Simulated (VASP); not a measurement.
A run of VASP 6.6.1 is set up as follows.

Contents of POSCAR:

```
Al
1.0
    0.0000000000      1.9046381017      2.2855657221
    1.9046381017      0.0000000000      2.2855657221
    1.9046381017      1.9046381017      0.0000000000
Al
1
Direct
    0.0000000000      0.0000000000      0.0000000000
```

The input INCAR.step1:

```
SYSTEM = Al
ALGO = Normal
EDIFF = 1E-4
ENCUT = 520
GGA = PE
ISMEAR = 0
LASPH = .TRUE.
LCHARG = .FALSE.
LREAL = .FALSE.
LWAVE = .TRUE.
NBANDS = 8
NELM = 60
PREC = Accurate
SIGMA = 0.2
```

INCAR.step2

```
SYSTEM = Al
ALGO = Normal
EDIFF = 1E-7
ENCUT = 520
ISIF = 2
ISMEAR = 0
ISTART = 1
LASPH = .TRUE.
LCHARG = .TRUE.
LELF = .TRUE.
LMIXTAU = .TRUE.
LREAL = .FALSE.
LVHAR = .TRUE.
LWAVE = .FALSE.
METAGGA = R2SCAN
NBANDS = 8
NELM = 60
PREC = Accurate
SIGMA = 0.2
```

KPOINTS

```
k-points
0
G
  22 22 22
  0 0 0
```

Potentials or basis: VASP PAW PBE potentials, release 64 (Al).

The run is started by

```bash
$ cat potpaw_PBE.64/Al/POTCAR > POTCAR
$ cp INCAR.step1 INCAR
$ mpirun -np 1 vasp_std > vasp.out
$ cp INCAR.step2 INCAR
$ mpirun -np 1 vasp_std > vasp.out
```

Question: What does it give for the pressure?

Answer: -0.9 GPa.

Question: Predict the band gap on the k mesh.

Answer: Zero (an odd number of electrons rules out a gap without spin polarisation).

Stress tensor (GPa, compression positive):
```
  3.91   0.00   0.00
  0.00   3.91   0.00
  0.00   0.00 -10.42
```

Caveat: the stress differs along the axes, from -10 to 4 GPa; the PAW data sets were made with another functional, which shifts forces and pressure a little.

Time and hardware: the r2SCAN single point behind this took 4.3 min (wall time) on one MPI rank of AMD EPYC 9R45 (Zen 5). The host was shared with other jobs, which can slow a run.
